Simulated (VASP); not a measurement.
The system is Ca2I.

```xyz
3
Lattice="1.9026 1.0985 7.3667 -1.9026 1.0985 7.3667 0.0000 -2.1970 7.3667" Properties=species:S:1:pos:R:3 pbc="T T T"
Ca    0.0000    0.0000   16.5398
Ca    0.0000    0.0000   12.9264
I     0.0000    0.0000    0.0000
```

```yaml
Program: VASP 6.6.1
Task: relaxation of cell and atoms
Functional: PBE
Potentials_or_basis: VASP PAW PBE potentials, release 64 (Ca_sv, I)
Cutoff: 600 eV
k_mesh: 6 × 6 × 6
Occupations: gaussian, width 0.1 eV
Spin: no spin polarisation
```

At the start: pressure 12.7 GPa; volume 30.79 Å³/atom.

Question: How do energy, volume and symmetry change on relaxing?

Answer: Over 12 steps the energy falls by 604.7 meV/atom and the volume is 37.80 Å³/atom (+22.8 %); space group R3m (No. 160, to 0.1 Å) before and after.

The path:
```tsv
step	energy change (eV)	largest force (eV/Å)	pressure (GPa)	volume (Å³)
1	0.0000	3.0898	12.66	92.38
2	-1.3797	0.8270	-1.03	128.86
3	-1.3794	0.8445	-0.94	128.12
4	-1.4819	0.7585	-0.73	124.84
5	-1.6309	0.4960	0.09	116.79
6	-1.6391	0.3775	0.52	113.75
7	-1.7274	0.2233	0.20	113.52
8	-1.7852	0.3182	0.11	112.80
9	-1.7910	0.1129	0.04	113.05
10	-1.7917	0.1552	0.05	112.99
11	-1.8133	0.0200	0.00	113.35
12	-1.8140	0.0232	0.01	113.41
```

Final structure:
```
Ca I
1.0
     2.04248    1.17922    7.84811
    -2.04248    1.17922    7.84811
     0.00000   -2.35845    7.84811
Ca I
2 1
Direct
  0.76989 0.76989 0.76989
  0.56342 0.56342 0.56342
  0.99999 0.99999 0.99999
```

Caveat: the volume moved by over 15 % at a fixed basis, so the end points are rough.

Time and hardware: the PBE cell relaxation behind this (3 atoms in its input) took 23 min of wall time on one MPI rank of Intel Xeon Platinum 8488C (Sapphire Rapids). The command was `mpirun -np 1 vasp_std > vasp.out`. The host was shared with other jobs.
